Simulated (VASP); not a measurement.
# Mg7Se (Fm-3m) in VASP: a series of runs, part 2 of 2

VASP 6.6.1. Earlier steps stand in the parts before.

**3. Single point, PBE (20.98 Å³/atom)**

This run uses another cell than the first one, of 20.98 Å³/atom.

Contents of INCAR:

```
PREC     = Accurate       # precision mode
ENCUT    = 600            # plane-wave cutoff, eV
EDIFF    = 1E-6           # SCF threshold, eV
ISMEAR   = 0              # smearing method
SIGMA    = 0.1            # smearing width, eV
LREAL    = False          # projectors in reciprocal space
LASPH    = True           # aspherical terms in the spheres
NELM     = 120            # most SCF steps
ALGO     = Normal         # electronic algorithm
ISIF     = 2              # what is computed and relaxed
LWAVE    = False          # write WAVECAR
LCHARG   = True           # write CHGCAR
GGA      = PE             # functional
LELF     = True           # ELF
LVHAR    = True         
NBANDS   = 20             # bands
GGA_COMPAT= False
```

Contents of KPOINTS:

```
Automatic mesh
0
Gamma
  6 6 6
```

Contents of POSCAR:

```
Mg7Se
1.0
    0.0000000000      4.3781373833      4.3781373833
    4.3781373833      0.0000000000      4.3781373833
    4.3781373833      4.3781373833      0.0000000000
Mg Se
7 1
Direct
    0.0000000000      0.0000000000      0.5000000000
    0.5000000000      0.0000000000      0.5000000000
    0.0000000000      0.5000000000      0.5000000000
    0.5000000000      0.5000000000      0.0000000000
    0.0000000000      0.5000000000      0.0000000000
    0.5000000000      0.0000000000      0.0000000000
    0.5000000000      0.5000000000      0.5000000000
    0.0000000000      0.0000000000      0.0000000000
```

Potentials or basis: VASP PAW PBE potentials, release 64 (Mg, Se).

The run is started by

```console
cat potpaw_PBE.64/Mg/POTCAR potpaw_PBE.64/Se/POTCAR > POTCAR
mpirun -np 1 vasp_std > vasp.out
```

OUTCAR:

```text
PREC = Accurate
   ENCUT = 600
   EDIFF = 1E-6
   ISMEAR = 0
   LREAL = False
   LASPH = True
   NELM = 120
   ISIF = 2
   GGA = PE

 ion  position               nearest neighbor table
   1  0.000  0.000  0.500-   2 3.10   3 3.10   8 3.10   5 3.10   6 3.10   8 3.10   3 3.10   5 3.10
                             7 3.10   2 3.10   6 3.10   7 3.10
   2  0.500  0.000  0.500-   1 3.10   6 3.10   7 3.10   4 3.10   6 3.10   8 3.10   3 3.10   4 3.10
                             7 3.10   1 3.10   3 3.10   8 3.10
   3  0.000  0.500  0.500-   1 3.10   5 3.10   7 3.10   4 3.10   5 3.10   8 3.10   1 3.10   2 3.10
                             8 3.10   2 3.10   4 3.10   7 3.10
   4  0.500  0.500  0.000-   5 3.10   6 3.10   7 3.10   2 3.10   3 3.10   7 3.10   2 3.10   6 3.10
                             8 3.10   3 3.10   5 3.10   8 3.10
   5  0.000  0.500  0.000-   3 3.10   4 3.10   8 3.10   1 3.10   3 3.10   7 3.10   1 3.10   6 3.10
                             8 3.10   4 3.10   6 3.10   7 3.10
   6  0.500  0.000  0.000-   2 3.10   4 3.10   8 3.10   1 3.10   2 3.10   7 3.10   4 3.10   5 3.10
                             7 3.10   1 3.10   5 3.10   8 3.10
   7  0.500  0.500  0.500-   2 3.10   3 3.10   4 3.10   4 3.10   5 3.10   6 3.10   1 3.10   2 3.10
                             6 3.10   1 3.10   3 3.10   5 3.10
   8  0.000  0.000  0.000-   1 3.10   5 3.10   6 3.10   1 3.10   2 3.10   3 3.10   3 3.10   4 3.10
                             5 3.10   2 3.10   4 3.10   6 3.10

  LATTYP: Found a face centered cubic cell.
 ALAT       =     8.7562747666

  Lattice vectors:

 A1 = (   0.0000000000,   4.3781373833,   4.3781373833)
 A2 = (   4.3781373833,   0.0000000000,   4.3781373833)
 A3 = (   4.3781373833,   4.3781373833,   0.0000000000)

Analysis of symmetry for initial positions (statically):
=====================================================================
 Subroutine PRICEL returns:
 Original cell was already a primitive cell.

 Routine SETGRP: Setting up the symmetry group for a
 face centered cubic supercell.

 Subroutine GETGRP returns: Found 48 space group operations
 (whereof 48 operations were pure point group operations)
 out of a pool of 48 trial point group operations.

The static configuration has the point symmetry O_h .

Analysis of symmetry for dynamics (positions and initial velocities):
=====================================================================
 Subroutine PRICEL returns:
 Original cell was already a primitive cell.

 Routine SETGRP: Setting up the symmetry group for a
 face centered cubic supercell.

 Subroutine GETGRP returns: Found 48 space group operations
 (whereof 48 operations were pure point group operations)
 out of a pool of 48 trial point group operations.

The dynamic configuration has the point symmetry O_h .

 Subroutine INISYM returns: Found 48 space group operations
 (whereof 48 operations are pure point group operations),
 and found     1 'primitive' translations

----------------------------------------------------------------------------------------

                                     Primitive cell

  volume of cell :     167.8410

  direct lattice vectors                    reciprocal lattice vectors
     0.000000000  4.378137383  4.378137383    -0.114203817  0.114203817  0.114203817
[... 69 lines left out ...]
 -0.333333  0.333333  0.166667     24.000000
 -0.333333  0.500000  0.166667     12.000000
   k-points           NKPTS =     16   k-points in BZ     NKDIM =     16   number of bands    NBANDS=     20
   number of dos      NEDOS =    301   number of ions     NIONS =      8
   total plane-waves  NPLWV = 125000
   dimension x,y,z NGX =    50 NGY =   50 NGZ =   50
   dimension x,y,z NGXF=   100 NGYF=  100 NGZF=  100
   ions per type =               7   1
   NGX,Y,Z   is equivalent  to a cutoff of  13.43, 13.43, 13.43 a.u.
   NGXF,Y,Z  is equivalent  to a cutoff of  26.85, 26.85, 26.85 a.u.
 SYSTEM =  unknown system
   PREC   = accura    normal or accurate (medium, high low for compatibility)
   ISTART =      0    job   : 0-new  1-cont  2-samecut
   ICHARG =      2    charge: 1-file 2-atom 10-const
   ISPIN  =      1    spin polarized calculation?
   LNONCOLLINEAR =      F non collinear calculations
   LSORBIT =      F    spin-orbit coupling
   LASPH  =      T    aspherical Exc in radial PAW
   ENCUT  =  600.0 eV  44.10 Ry    6.64 a.u.  12.37 12.37 12.37*2*pi/ulx,y,z
   NELM   =    120;   NELMIN=  2; NELMDL= -5     # of ELM steps
   EDIFF  = 0.1E-05   stopping-criterion for ELM
   LREAL  =      F    real-space projection
   EDIFFG = 0.1E-04   stopping-criterion for IOM
   NSW    =      0    number of steps for IOM
   IBRION =     -1    ionic relax: 0-MD 1-quasi-New 2-CG
   NFREE  =      0    steps in history (QN), initial steepest desc. (CG)
   ISIF   =      2    stress and relaxation
   ISYM   =      2    0-nonsym 1-usesym 2-fastsym
   POTIM  = 0.5000    time-step for ionic-motion
   TEBEG  =    0.0;   TEEND  =   0.0 temperature during run
   PSTRESS=    0.0 pullay stress
   NELECT =      20.0000    total number of electrons
   NUPDOWN=      -1.0000    fix difference up-down
   EMIN   =  10.00;   EMAX   =-10.00  energy-range for DOS
   EFERMI =   0.00;   METHOD = LEGACY
   ISMEAR =     0;   SIGMA  =   0.10  broadening in eV -4-tet -1-fermi 0-gaus
   EFERMI_NEDOS =   21; number of points for ismear=-14 and -15
   IALGO  =     38    algorithm
   IMIX   =      4    mixing-type and parameters
     AMIX     =   0.40;   BMIX     =  1.00
     AMIX_MAG =   1.60;   BMIX_MAG =  1.00
  volume/ion in A,a.u.               =      20.98       141.58
  Fermi-wavevector in a.u.,A,eV,Ry     =   0.805599  1.522361  8.830036  0.648989
  Thomas-Fermi vector in A             =   1.913874
   LORBIT       =      0    0 simple, 1 ext, 2 COOP (PROOUT), +10 PAW based schemes
   GGA     = PE    functional components
   LHFCALC =     F    Hartree Fock is set to
   AEXX    =    0.0000 exact exchange contribution
   IVDW    =     0    specifies the selected vdW correction
   LEPSILON=     F    determine dielectric tensor
   LRPA    =     F    only Hartree local field effects (RPA)
 non-spin polarized calculation
 Gauss-broadening in eV      SIGMA  =   0.10
  energy-cutoff  :      600.00
  volume of cell :      167.84
 maximum number of plane-waves:      5642
 NGX is ok and might be reduce to    50

 number of electron      20.0000000 magnetization

 Free energy of the ion-electron system (eV)
  ---------------------------------------------------
  ext. energy  EPLUGINS =         0.00000000
  ---------------------------------------------------
  free energy    TOTEN  =       -15.23609106 eV

  energy without entropy =      -15.21951948  energy(sigma->0) =      -15.22780527

 E-fermi :   3.4387     XC(G=0):  -8.9519

 val. band max:        3.4109470710   @ k =   0.3333   0.0000   0.0000
 cond. band min:       3.4430668815   @ k =   0.5000   0.0000   0.0000
 fundamental gap:      0.0321198105
 Fermi energy:         3.4386952548

 k-point     1 :       0.0000    0.0000    0.0000
  band No.  band energies     occupation
      1     -10.0000      2.00000
      2      -2.6943      2.00000
      3      -0.8033      2.00000
      4      -0.8033      2.00000
      5      -0.8033      2.00000
      6       1.5997      2.00000
[... 357 lines left out ...]
     19       8.0574      0.00000
     20       8.5196      0.00000

------------------------ aborting loop because EDIFF is reached ----------------------------------------

  FORCE on cell =-STRESS in cart. coord.  units (eV):
  Direction    XX          YY          ZZ          XY          YZ          ZX
  --------------------------------------------------------------------------------------
  -------------------------------------------------------------------------------------
  Total        2.7489937      2.7489937      2.7489937      0.0000000     -0.0000000      0.0000000
  in kB       26.2413501     26.2413501     26.2413501      0.0000000     -0.0000000      0.0000000
  external PRESSURE =      26.2413501 kB  Pullay stress =       0.0000000 kB

 VOLUME and BASIS-vectors are now :
 -----------------------------------------------------------------------------
  energy-cutoff  :      600.00
  volume of cell :      167.84
      direct lattice vectors                 reciprocal lattice vectors
     0.000000000  4.378137383  4.378137383    -0.114203817  0.114203817  0.114203817
     4.378137383  0.000000000  4.378137383     0.114203817 -0.114203817  0.114203817
     4.378137383  4.378137383  0.000000000     0.114203817  0.114203817 -0.114203817

 POSITION                                       TOTAL-FORCE (eV/Angst)
 -----------------------------------------------------------------------------------
      2.18907      2.18907      0.00000         0.000000     -0.000000     -0.000000
      2.18907      4.37814      2.18907         0.000000     -0.000000      0.000000
      4.37814      2.18907      2.18907        -0.000000      0.000000      0.000000
      2.18907      2.18907      4.37814         0.000000     -0.000000      0.000000
      2.18907      0.00000      2.18907        -0.000000      0.000000      0.000000
      0.00000      2.18907      2.18907         0.000000     -0.000000      0.000000
      4.37814      4.37814      4.37814        -0.000000     -0.000000     -0.000000
      0.00000      0.00000      0.00000         0.000000     -0.000000      0.000000
 -----------------------------------------------------------------------------------
    total drift:                               -0.000000      0.000000     -0.000000

  FREE ENERGIE OF THE ION-ELECTRON SYSTEM (eV)
  ---------------------------------------------------
  free  energy   TOTEN  =       -15.2360910584 eV

  energy  without entropy=      -15.2195194841  energy(sigma->0) =      -15.22780527
```

Run time: 52 s. Hardware: 1 thread of Intel Xeon 8481C, shared host; peak memory 0.36 GiB.

What came out:

| Property | Result |
| --- | --- |
| Free energy | -15.2361 eV |
| Pressure | 2.6 GPa |
| Band gap on the k mesh | zero (bands 10 and 11 overlap by 1.55 eV) |

Levels at points of the mesh, in eV from the Fermi level:
| k point | band 8 | band 9 | band 10 | band 11 | band 12 | band 13 |
| --- | --- | --- | --- | --- | --- | --- |
| (0.00, 0.00, 0.00) | -1.28 | -1.28 | -0.79 | -0.79 | -0.79 | 0.23 |
| (0.50, 0.00, 0.00) | -2.02 | -1.49 | 0.00 | 0.78 | 0.78 | 1.58 |
| (0.50, 0.50, 0.00) | -0.82 | -0.82 | -0.29 | 1.49 | 1.49 | 1.96 |

**4. Single point, PBE**

This run uses another cell than the first one, of 40.58 Å³/atom.

Contents of INCAR:

```
SYSTEM = Mg7Se
PREC = Accurate
ENCUT = 600
EDIFF = 1E-6
ISMEAR = 0
SIGMA = 0.2
LREAL = .FALSE.
LASPH = .TRUE.
NELM = 120
ALGO = Normal
ISIF = 2
LWAVE = .FALSE.
LCHARG = .FALSE.
GGA = PE
NBANDS = 20
GGA_COMPAT = .FALSE.
```

Contents of KPOINTS:

```
Automatic mesh
0
G
  3 3 3
  0 0 0
```

Contents of POSCAR:

```
Mg7Se
1.0
    0.0000000000      5.4550812173      5.4550812173
    5.4550812173      0.0000000000      5.4550812173
    5.4550812173      5.4550812173      0.0000000000
Mg Se
7 1
Direct
    0.2513188699      0.7486811301      0.7486811301
    0.7486811301      0.2513188699      0.2513188699
    0.7486811301      0.2513188699      0.7486811301
    0.2513188699      0.7486811301      0.2513188699
    0.7486811301      0.7486811301      0.2513188699
    0.2513188699      0.2513188699      0.7486811301
    0.0000000000      0.0000000000      0.0000000000
    0.5000000000      0.5000000000      0.5000000000
```

The run is started by

```console
cat potpaw_PBE.64/Mg/POTCAR potpaw_PBE.64/Se/POTCAR > POTCAR
mpirun -np 1 vasp_std > vasp.out
```

It took 71 s on 1 thread of Intel Xeon 8481C, shared host; peak memory 0.58 GiB.

It converged, with:

```yaml
Free_energy: -10.2522 eV
Pressure: 0.0 GPa
Largest_force: 0.028 eV/Å
Band_gap_on_the_k_mesh: zero (bands 10 and 11 overlap by 0.47 eV)
```

Forces in eV/Å, atoms in the order of the input:
```
Mg   0.028  0.000  0.000
Mg  -0.028  0.000  0.000
Mg   0.000  0.028  0.000
Mg   0.000 -0.028  0.000
Mg   0.000  0.000  0.028
Mg   0.000  0.000 -0.028
Mg   0.000  0.000  0.000
Se   0.000  0.000  0.000
```

Levels at points of the mesh, in eV from the Fermi level:
```csv
k point,band 7,band 8,band 9,band 10,band 11,band 12,band 13,band 14
"(0.00, 0.00, 0.00)",-1.61,-1.61,-0.95,-0.43,-0.43,-0.39,-0.39,-0.39
```

Caveat: semilocal functionals underestimate gaps, and a narrow one can read as zero.

**5. Summary**

```tsv
task	cell	k mesh	smearing	gap on the mesh (eV)	pressure (GPa)
relaxation of cell and atoms	relaxed from a = 6.327 Å, angles 60.0°, 8 atoms, atomic positions A	6 × 6 × 6	gaussian 0.1 eV	none	-0.1
single point	a = 6.192 Å, angles 60.0°, 8 atoms, atomic positions A	6 × 6 × 6	gaussian 0.1 eV	none	2.6
single point	a = 7.715 Å, angles 60.0°, 8 atoms, atomic positions B	3 × 3 × 3	gaussian 0.2 eV	none	0.0
```

Alike in all rows: level PBE; potentials or basis VASP PAW PBE potentials, release 64 (Mg, Se); no spin polarisation; cutoff (eV) 600.

Caveats: semilocal functionals underestimate gaps, and a narrow one can read as zero (at least some runs).

Absolute energies hang on the potentials; compare differences alone.

The gap in the log of VASP goes by the Fermi energy; the results here count the filled bands.